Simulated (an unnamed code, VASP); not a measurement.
## AlGa2As3 in VASP and in the unnamed code

The input INCAR:

```
ALGO = Normal
EDIFF = 1E-7
EDIFFG = -0.01
ENCUT = 600
GGA = PE
IBRION = 2
ISIF = 3
ISMEAR = 0
KPAR = 2
LASPH = True
LCHARG = False
LREAL = False
LWAVE = False
NELM = 100
NSW = 100
PREC = Accurate
SIGMA = 0.02
```

KPOINTS

```
k-points
0
Gamma
  10 10 10
```

POSCAR

```
AlGa2As3
1.0
   -2.0319061589      2.0319061589      8.5852937638
    2.0319061589     -2.0319061589      8.5852937638
    2.0319061589      2.0319061589     -8.5852937638
Al Ga As
1 2 3
Direct
    0.0000000000      0.0000000000      0.0000000000
    0.6665710205      0.6665710205      0.0000000000
    0.3334289795      0.3334289795      0.0000000000
    0.2500000000      0.7500000000      0.5000000000
    0.9172390333      0.4172390333      0.5000000000
    0.5827609667      0.0827609667      0.5000000000
```

Input for the unnamed code:

```yaml
crystal:
  lattice:
    - [-2.0319061589, 2.0319061589, 8.5852937638]
    - [2.0319061589, -2.0319061589, 8.5852937638]
    - [2.0319061589, 2.0319061589, -8.5852937638]
  atoms:
    - { symbol: Al, position: [0.0, 0.0, 0.0] }
    - { symbol: Ga, position: [0.6665710205, 0.6665710205, 0.0] }
    - { symbol: Ga, position: [0.3334289795, 0.3334289795, 0.0] }
    - { symbol: As, position: [0.25, 0.75, 0.5] }
    - { symbol: As, position: [0.9172390333, 0.4172390333, 0.5] }
    - { symbol: As, position: [0.5827609667, 0.0827609667, 0.5] }
basis:
  ecutwfc: 420
kpoints:
  mp_grid: { grid: [10, 10, 10] }
hamiltonian:
  xc: pbe
scf:
  occupations: { method: gaussian, width: 0.02 }
output:
  forces: true
  stress: true
  eigenvalues: true
relax:
  adjacent_minimum: "off"
  f_tol: 0.01
  max_steps: 80
  cell: { stress_tol: 0.05 }
```

Alike in both runs: task relaxation of cell and atoms; functional PBE; k mesh 10 × 10 × 10; occupations gaussian, width 0.02 eV; no spin polarisation.

|  | VASP | unnamed code |
| --- | --- | --- |
| version | VASP 6.6.1 | unnamed code |
| potentials or method | VASP PAW PBE potentials, release 64 (Al, Ga_d, As) | scalar-relativistic, plane waves, PAW |
| plane-wave cutoff (eV) | 600 | 420 |
| valence electrons in the cell | 44 | 74 |

VASP gave:

| Quantity | Value |
| --- | --- |
| gap on the k mesh at the Fermi level, each at its own relaxed structure (eV) | 0.63 |
| relaxed volume (Å³/atom) | 23.71 |
| relaxed length of the cell vector where the two differ most in proportion (Å) | 9.069 |

Task: Which values does the unnamed code return?

Result: gap on the k mesh at the Fermi level, each at its own relaxed structure (eV): 0.64; relaxed volume (Å³/atom): 23.64; relaxed length of the cell vector where the two differ most in proportion (Å): 9.073.

VASP's potentials hold 44 valence electrons a cell and the unnamed code's 74, so a difference there can come from the potentials and not from the codes.

How long it took:

|  | VASP | unnamed code |
| --- | --- | --- |
| wall time | not given | 83 s |
| run on | 2 cores (one MPI rank each) | 1 thread |
| processor | Intel Xeon 6975P-C (Granite Rapids) | Intel Xeon 6975P-C (Granite Rapids) |
| launch command | `mpirun -np 2 vasp_std > vasp.out` | `dft run input.yaml --threads 1 --pin off --max-ram 2560MiB --backend cpu --events-out ev --progress --plain --runs-dir out` |

Each run was timed once on a shared host, so it is rough. The unnamed code's time covers its whole relaxation, of 3 steps. The unnamed code was a development build.
